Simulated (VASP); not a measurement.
# Al5Co2Ni3 (P1) in VASP: relaxation of cell and atoms with PBE

Aim: the relaxation of cell and atoms of Al5Co2Ni3 with PBE.

Everything below comes from runs of VASP 6.6.1. Logs are shortened: lines on timing, memory, paths and dates and some standing lists are left out, and cuts for length are marked.

### Step 1. The cell of the first run

The typed cell holds 10 atoms: a = 2.848 Å, b = 2.837 Å, c = 14.300 Å, α = 88.43°, β = 88.76°, γ = 90.33°.

### Step 2. Relaxation of cell and atoms, PBE

Contents of INCAR:

```
SYSTEM = Al5Co2Ni3
PREC = Accurate ; ENCUT = 600
EDIFF = 1E-6 ; ISMEAR = 0
SIGMA = 0.2 ; LREAL = .FALSE.
LASPH = .TRUE. ; NELM = 80
ALGO = Fast ; ISIF = 3
LWAVE = .FALSE. ; LCHARG = .FALSE.
GGA = PE ; IBRION = 2
NSW = 80 ; EDIFFG = -0.025
```

Contents of KPOINTS:

```
regular mesh
0
G
  8 8 2
  0 0 0
```

Contents of POSCAR:

```
Al5Co2Ni3
1.0
    2.8478049788     -0.0085184307      0.0308545986
   -0.0085184307      2.8366220124      0.0388391941
    0.1558680814      0.1962038380     14.2981956125
Al Co Ni
5 2 3
Direct
    0.5757750511      0.4543634302      0.8875957717
    0.4694337239      0.4811829285      0.1000757803
    0.5435365132      0.4458618023      0.3205209655
    0.4230151516      0.5767782622      0.4841545592
    0.5066235400      0.5651891965      0.6845319417
   -0.0346001243     -0.0346243176      0.4046657458
   -0.0075398083      0.0268197741      0.5967394616
    0.0046558130      0.0250847279      0.8067058377
   -0.0012079415      0.0027567794      0.0114948648
    0.0203080812     -0.0434125836      0.2035150718
```

Potentials or basis: VASP PAW PBE potentials, release 64 (Al, Co, Ni).

The run is started by

```sh
cat potpaw_PBE.64/Al/POTCAR potpaw_PBE.64/Co/POTCAR potpaw_PBE.64/Ni/POTCAR > POTCAR
mpirun -np 1 vasp_std > vasp.out
```

OUTCAR:

```text
SYSTEM = Al5Co2Ni3
   PREC = Accurate
   ENCUT = 600
   EDIFF = 1E-6
   ISMEAR = 0
   LREAL = .FALSE.
   LASPH = .TRUE.
   NELM = 80
   ISIF = 3
   GGA = PE
   IBRION = 2
   NSW = 80
   EDIFFG = -0.025

 ion  position               nearest neighbor table
   1  0.576  0.454  0.888-   8 2.08   8 2.29   8 2.37   9 2.49   8 2.57   9 2.68   9 2.69   9 2.88
                             5 2.92   2 3.05
   2  0.469  0.481  0.100-   9 2.32   9 2.36  10 2.39   9 2.40  10 2.41   9 2.42  10 2.58  10 2.62
                             1 3.05   3 3.16
   3  0.544  0.446  0.321-   6 2.18   6 2.28   4 2.40   6 2.41   6 2.52  10 2.55  10 2.57  10 2.67
                            10 2.68   2 3.16   4 3.36
   4  0.423  0.577  0.484-   6 2.05   6 2.17   3 2.40   7 2.40   6 2.48   7 2.51   6 2.60   7 2.66
                             7 2.77   5 2.88   3 3.36
   5  0.507  0.565  0.685-   7 2.24   7 2.33   7 2.42   7 2.49   8 2.61   8 2.64   8 2.68   8 2.72
                             4 2.88   1 2.92
   6  0.965  0.965  0.405-   4 2.05   4 2.17   3 2.18   3 2.28   3 2.41   4 2.48   3 2.52   4 2.60
                             7 2.76  10 2.88
   7  0.992  0.027  0.597-   5 2.24   5 2.33   4 2.40   5 2.42   5 2.49   4 2.51   4 2.66   6 2.76
                             4 2.77   8 3.00
   8  0.005  0.025  0.807-   1 2.08   1 2.29   1 2.37   1 2.57   5 2.61   5 2.64   5 2.68   5 2.72
                             9 2.93   7 3.00
   9  0.999  0.003  0.011-   2 2.32   2 2.36   2 2.40   2 2.42   1 2.49   1 2.68   1 2.69  10 2.75
                             1 2.88   8 2.93
  10  0.020  0.957  0.204-   2 2.39   2 2.41   3 2.55   3 2.57   2 2.58   2 2.62   3 2.67   3 2.68
                             9 2.75   6 2.88

  LATTYP: Found a triclinic cell.
 ALAT       =     2.8369006835
 B/A-ratio  =     1.4211140482
 C/A-ratio  =     5.0408501387
 COS(alpha) =     0.0039405342
 COS(beta)  =     0.0273747080
 COS(gamma) =     0.7078023007

  Lattice vectors:

 A1 = (  -0.0085184307,   2.8366220124,   0.0388391941)
 A2 = (  -2.8563234095,   2.8451404431,   0.0079845955)
 A3 = (   0.1558680814,   0.1962038380,  14.2981956125)

Analysis of symmetry for initial positions (statically):
=====================================================================
 Subroutine PRICEL returns:
 Original cell was already a primitive cell.

 Routine SETGRP: Setting up the symmetry group for a
 triclinic supercell.

 Subroutine GETGRP returns: Found  1 space group operations
 (whereof  1 operations were pure point group operations)
 out of a pool of  2 trial point group operations.

The static configuration has the point symmetry C_1 .

Analysis of symmetry for dynamics (positions and initial velocities):
=====================================================================
 Subroutine PRICEL returns:
 Original cell was already a primitive cell.

 Routine SETGRP: Setting up the symmetry group for a
 triclinic supercell.

 Subroutine GETGRP returns: Found  1 space group operations
 (whereof  1 operations were pure point group operations)
 out of a pool of  2 trial point group operations.

The dynamic configuration has the point symmetry C_1 .

 Subroutine INISYM returns: Found  1 space group operations
 (whereof  1 operations are pure point group operations),
 and found     1 'primitive' translations

----------------------------------------------------------------------------------------

                                     Primitive cell

  volume of cell :     115.4664

  direct lattice vectors                    reciprocal lattice vectors
     2.847804979 -0.008518431  0.030854599     0.351192597  0.001107265 -0.003843629
    -0.008518431  2.836622012  0.038839194     0.001107265  0.352601728 -0.004850570
     0.155868081  0.196203838 14.298195613    -0.000760859 -0.000960186  0.069960365

  length of vectors
     2.847984861  2.836900683 14.300391204     0.351215375  0.352636829  0.069971091

  position of ions in fractional coordinates (direct lattice)
     0.575775051  0.454363430  0.887595772
     0.469433724  0.481182928  0.100075780
     0.543536513  0.445861802  0.320520966
     0.423015152  0.576778262  0.484154559
     0.506623540  0.565189197  0.684531942
     0.965399876  0.965375682  0.404665746
     0.992460192  0.026819774  0.596739462
     0.004655813  0.025084728  0.806705838
     0.998792059  0.002756779  0.011494865
     0.020308081  0.956587416  0.203515072

  ion indices of the primitive-cell ions
   primitive index   ion index
                 1           1
                 2           2
                 3           3
                 4           4
                 5           5
                 6           6
                 7           7
                 8           8
                 9           9
                10          10

----------------------------------------------------------------------------------------

 KPOINTS: regular mesh

Automatic generation of k-mesh.
 Grid dimensions read from file:
 generate k-points for:    8    8    2

 Generating k-lattice:

  Cartesian coordinates                     Fractional coordinates (reciprocal lattice)
     0.043899075  0.000138408 -0.000480454     0.125000000 -0.000000000  0.000000000
     0.000138408  0.044075216 -0.000606321    -0.000000000  0.125000000 -0.000000000
    -0.000380430 -0.000480093  0.034980183    -0.000000000  0.000000000  0.500000000

  Length of vectors
     0.043901922  0.044079604  0.034985545

  Shift w.r.t. Gamma in fractional coordinates (k-lattice)
     0.000000000  0.000000000  0.000000000

 Subroutine IBZKPT returns following result:
 ===========================================

 Found     68 irreducible k-points:

 Following reciprocal coordinates:
            Coordinates               Weight
  0.000000  0.000000  0.000000      1.000000
  0.125000  0.000000  0.000000      2.000000
  0.250000  0.000000  0.000000      2.000000
  0.375000  0.000000 -0.000000      2.000000
  0.500000  0.000000  0.000000      1.000000
 -0.000000  0.125000  0.000000      2.000000
[... 16 lines left out ...]
  0.125000  0.375000  0.000000      2.000000
  0.250000  0.375000  0.000000      2.000000
 [... further k-points ...]
   k-points           NKPTS =     68   k-points in BZ     NKDIM =     68   number of bands    NBANDS=     37
   number of dos      NEDOS =    301   number of ions     NIONS =     10
   total plane-waves  NPLWV =  69120
   dimension x,y,z NGX =    24 NGY =   24 NGZ =  120
   dimension x,y,z NGXF=    48 NGYF=   48 NGZF=  240
   ions per type =               5   2   3
   NGX,Y,Z   is equivalent  to a cutoff of  14.01, 14.06, 13.95 a.u.
   NGXF,Y,Z  is equivalent  to a cutoff of  28.02, 28.13, 27.90 a.u.
 SYSTEM =  Al5Co2Ni3
   PREC   = accura    normal or accurate (medium, high low for compatibility)
   ISTART =      0    job   : 0-new  1-cont  2-samecut
   ICHARG =      2    charge: 1-file 2-atom 10-const
   ISPIN  =      1    spin polarized calculation?
   LNONCOLLINEAR =      F non collinear calculations
   LSORBIT =      F    spin-orbit coupling
   LASPH  =      T    aspherical Exc in radial PAW
   ENCUT  =  600.0 eV  44.10 Ry    6.64 a.u.   5.69  5.67 28.56*2*pi/ulx,y,z
   NELM   =     80;   NELMIN=  2; NELMDL= -5     # of ELM steps
   EDIFF  = 0.1E-05   stopping-criterion for ELM
   LREAL  =      F    real-space projection
   EDIFFG = -.3E-01   stopping-criterion for IOM
   NSW    =     80    number of steps for IOM
   IBRION =      2    ionic relax: 0-MD 1-quasi-New 2-CG
   NFREE  =      1    steps in history (QN), initial steepest desc. (CG)
   ISIF   =      3    stress and relaxation
   ISYM   =      2    0-nonsym 1-usesym 2-fastsym
   POTIM  = 0.5000    time-step for ionic-motion
   TEBEG  =    0.0;   TEEND  =   0.0 temperature during run
   PSTRESS=    0.0 pullay stress
   NELECT =      63.0000    total number of electrons
   NUPDOWN=      -1.0000    fix difference up-down
   EMIN   =  10.00;   EMAX   =-10.00  energy-range for DOS
   EFERMI =   0.00;   METHOD = LEGACY
   ISMEAR =     0;   SIGMA  =   0.20  broadening in eV -4-tet -1-fermi 0-gaus
   EFERMI_NEDOS =   21; number of points for ismear=-14 and -15
   IALGO  =     68    algorithm
   IMIX   =      4    mixing-type and parameters
     AMIX     =   0.40;   BMIX     =  1.00
     AMIX_MAG =   1.60;   BMIX_MAG =  1.00
  volume/ion in A,a.u.               =      11.55        77.92
  Fermi-wavevector in a.u.,A,eV,Ry     =   1.337734  2.527951 24.348065  1.789532
  Thomas-Fermi vector in A             =   2.466260
   LORBIT       =      0    0 simple, 1 ext, 2 COOP (PROOUT), +10 PAW based schemes
   GGA     = PE    functional components
   LHFCALC =     F    Hartree Fock is set to
   AEXX    =    0.0000 exact exchange contribution
   IVDW    =     0    specifies the selected vdW correction
   LEPSILON=     F    determine dielectric tensor
   LRPA    =     F    only Hartree local field effects (RPA)
 conjugate gradient relaxation of ions
 non-spin polarized calculation
 RMM-DIIS sequential band-by-band and
 Gauss-broadening in eV      SIGMA  =   0.20
  energy-cutoff  :      600.00
  volume of cell :      115.47
 maximum number of plane-waves:      3886
   NGX = 11   NGY = 11   NGZ = 57

--------------------------------------- Ionic step        1  -------------------------------------------

 number of electron      63.0000004 magnetization

 Free energy of the ion-electron system (eV)
  ---------------------------------------------------
  ext. energy  EPLUGINS =         0.00000000
  ---------------------------------------------------
  free energy    TOTEN  =       -52.80419523 eV

  energy without entropy =      -52.68666362  energy(sigma->0) =      -52.74542943

------------------------ aborting loop because EDIFF is reached ----------------------------------------

  FORCE on cell =-STRESS in cart. coord.  units (eV):
  Direction    XX          YY          ZZ          XY          YZ          ZX
  --------------------------------------------------------------------------------------
  -------------------------------------------------------------------------------------
  Total       10.9854334     10.1401413     11.9397420     -1.6935191     -3.0952863     -1.9927666
  in kB      152.4305559    140.7015383    165.6722530    -23.4987593    -42.9492579    -27.6510272
  external PRESSURE =     152.9347824 kB  Pullay stress =       0.0000000 kB
[... 113 lines left out ...]
  FREE ENERGIE OF THE ION-ELECTRON SYSTEM (eV)
  ---------------------------------------------------
  free  energy   TOTEN  =       -54.7794070475 eV

  energy  without entropy=      -54.6449821385  energy(sigma->0) =      -54.71219459

 E-fermi :   9.9993     XC(G=0): -12.0555

 val. band max:        9.9985189527   @ k =   0.5000   0.1250   0.0000
 cond. band min:      10.0064238636   @ k =   0.5000   0.3750   0.5000
 fundamental gap:      0.0079049109
 Fermi energy:         9.9992940326

 k-point     1 :       0.0000    0.0000    0.0000
  band No.  band energies     occupation
      1      -0.9741      2.00000
      2      -0.2826      2.00000
      3      -0.2085      2.00000
      4       1.7428      2.00000
      5       1.8710      2.00000
      6       4.7115      2.00000
[... 949 lines left out ...]
     36      12.5580      0.00000
     37      12.7491      0.00000

 [... further k-points ...]

[... ionic steps 4 to 16 ...]

--------------------------------------- Ionic step       17  -------------------------------------------

 number of electron      63.0000018 magnetization

------------------------ aborting loop because EDIFF is reached ----------------------------------------

  FORCE on cell =-STRESS in cart. coord.  units (eV):
  Direction    XX          YY          ZZ          XY          YZ          ZX
  --------------------------------------------------------------------------------------
  -------------------------------------------------------------------------------------
  Total       -0.1034328     -0.1004512     -0.0218837      0.0271589      0.0120430      0.0020138
  in kB       -1.3904534     -1.3503708     -0.2941839      0.3650991      0.1618942      0.0270716
  external PRESSURE =      -1.0116694 kB  Pullay stress =       0.0000000 kB
[... 73 lines left out ...]
  energy  without entropy=      -55.4591638054  energy(sigma->0) =      -55.51628772

--------------------------------------- Ionic step       19  -------------------------------------------

 number of electron      63.0000018 magnetization

 Free energy of the ion-electron system (eV)
  ---------------------------------------------------
  ext. energy  EPLUGINS =         0.00000000
  ---------------------------------------------------
  free energy    TOTEN  =       -55.57392314 eV

  energy without entropy =      -55.45982394  energy(sigma->0) =      -55.51687354

 E-fermi :  10.0795     XC(G=0): -12.0910

 val. band max:       10.0781829569   @ k =   0.3750   0.5000   0.0000
 cond. band min:      10.0850663263   @ k =   0.5000   0.3750   0.5000
 fundamental gap:      0.0068833694
 Fermi energy:        10.0794747673

 k-point     1 :       0.0000    0.0000    0.0000
  band No.  band energies     occupation
      1      -0.9302      2.00000
      2      -0.2201      2.00000
      3      -0.1784      2.00000
      4       1.8772      2.00000
      5       1.8884      2.00000
      6       4.8589      2.00000
[... 949 lines left out ...]
     36      12.7758      0.00000
     37      12.8164      0.00000

 [... further k-points ...]

------------------------ aborting loop because EDIFF is reached ----------------------------------------

  FORCE on cell =-STRESS in cart. coord.  units (eV):
  Direction    XX          YY          ZZ          XY          YZ          ZX
  --------------------------------------------------------------------------------------
  -------------------------------------------------------------------------------------
  Total        0.0013348      0.0046652      0.0644309      0.0032376      0.0117577      0.0052361
  in kB        0.0179583      0.0627641      0.8668248      0.0435567      0.1581831      0.0704445
  external PRESSURE =       0.3158491 kB  Pullay stress =       0.0000000 kB
[... 25 lines left out ...]
  FREE ENERGIE OF THE ION-ELECTRON SYSTEM (eV)
  ---------------------------------------------------
  free  energy   TOTEN  =       -55.5739231364 eV

  energy  without entropy=      -55.4598239366  energy(sigma->0) =      -55.51687354

 reached required accuracy - stopping structural energy minimisation
```

Wall time 42 min (1 thread of Intel Xeon 6975P-C (Granite Rapids), shared host); peak memory 0.51 GiB.

What came out:

| Property | Result |
| --- | --- |
| Free energy | -55.5739 eV |
| Relaxed volume | 11.91 Å³/atom |
| Relaxed cell | a = 2.870 Å, b = 2.869 Å, c = 14.462 Å, α = 90.01°, β = 90.00°, γ = 90.00° |
| Space group after relaxing (to 0.05 Å) | P4/mmm (No. 123) |
| Energy gained by relaxing | 277.0 meV/atom |
| Ionic steps | 19 |
| Pressure after relaxing | 0.0 GPa |
| Largest force after relaxing | 0.025 eV/Å |

Forces on the atoms (eV/Å):
```
Al  -0.013  0.002 -0.013
Al   0.003  0.002  0.007
Al   0.008 -0.001  0.003
Al  -0.010  0.010  0.002
Al  -0.001 -0.018 -0.009
Co   0.011 -0.003  0.000
Co   0.001 -0.010 -0.023
Ni   0.009  0.002  0.005
Ni  -0.004  0.007  0.014
Ni  -0.003  0.009  0.014
```

Step by step:
```csv
step,energy change (eV),largest force (eV/Å),pressure (GPa),volume (Å³)
1,0.0000,5.7810,15.29,115.47
2,-1.6632,0.8206,-14.47,134.83
3,-1.9752,1.4633,-8.36,128.24
4,-2.5238,0.7848,0.04,119.86
5,-2.5419,0.8307,2.30,118.15
6,-2.6526,0.4025,0.52,119.07
7,-2.6723,0.4641,-0.31,119.65
8,-2.7149,0.3345,-0.14,119.43
9,-2.7352,0.2630,0.10,119.15
10,-2.7518,0.1353,-0.09,119.24
11,-2.7552,0.1222,-0.20,119.31
12,-2.7611,0.0993,0.32,118.94
13,-2.7625,0.0939,0.66,118.70
14,-2.7658,0.0722,-0.09,119.19
15,-2.7662,0.0717,-0.45,119.44
16,-2.7686,0.0471,-0.25,119.29
17,-2.7692,0.0528,-0.10,119.18
18,-2.7692,0.0600,-0.04,119.16
19,-2.7697,0.0249,0.03,119.09
```

Final structure:
```
CELL_PARAMETERS angstrom
2.86966 -0.00009 0.00017
-0.00002 2.86949 0.00000
-0.00189 -0.00261 14.46233
ATOMIC_POSITIONS crystal
Al 0.50119 0.49964 0.89922
Al 0.50016 0.49867 0.10057
Al 0.49900 0.49949 0.30293
Al 0.49996 0.50039 0.50014
Al 0.50008 0.50200 0.69722
Co 0.99897 0.00012 0.40134
Co 0.99992 0.00161 0.59907
Ni 0.00001 0.00071 0.79721
Ni 0.00093 0.99878 0.99971
Ni 0.99977 0.99859 0.20259
```

Levels at points of the mesh, in eV from the Fermi level:
```csv
k point,band 29,band 30,band 31,band 32,band 33,band 34
"(0.00, 0.00, 0.00)",-0.77,-0.71,-0.49,0.06,1.88,1.95
"(0.50, 0.00, 0.00)",-1.19,-0.83,-0.80,-0.68,-0.57,-0.01
"(0.00, 0.50, 0.00)",-1.19,-0.83,-0.80,-0.68,-0.57,-0.01
"(0.50, 0.50, 0.00)",-0.48,-0.20,-0.18,1.50,1.51,1.56
"(0.00, 0.00, 0.50)",-0.77,-0.71,-0.47,0.34,0.65,3.87
"(0.50, 0.00, 0.50)",-1.18,-0.84,-0.83,-0.65,-0.57,-0.02
"(0.00, 0.50, 0.50)",-1.18,-0.84,-0.83,-0.65,-0.57,-0.02
"(0.50, 0.50, 0.50)",-0.18,0.42,0.42,0.47,0.47,1.67
```
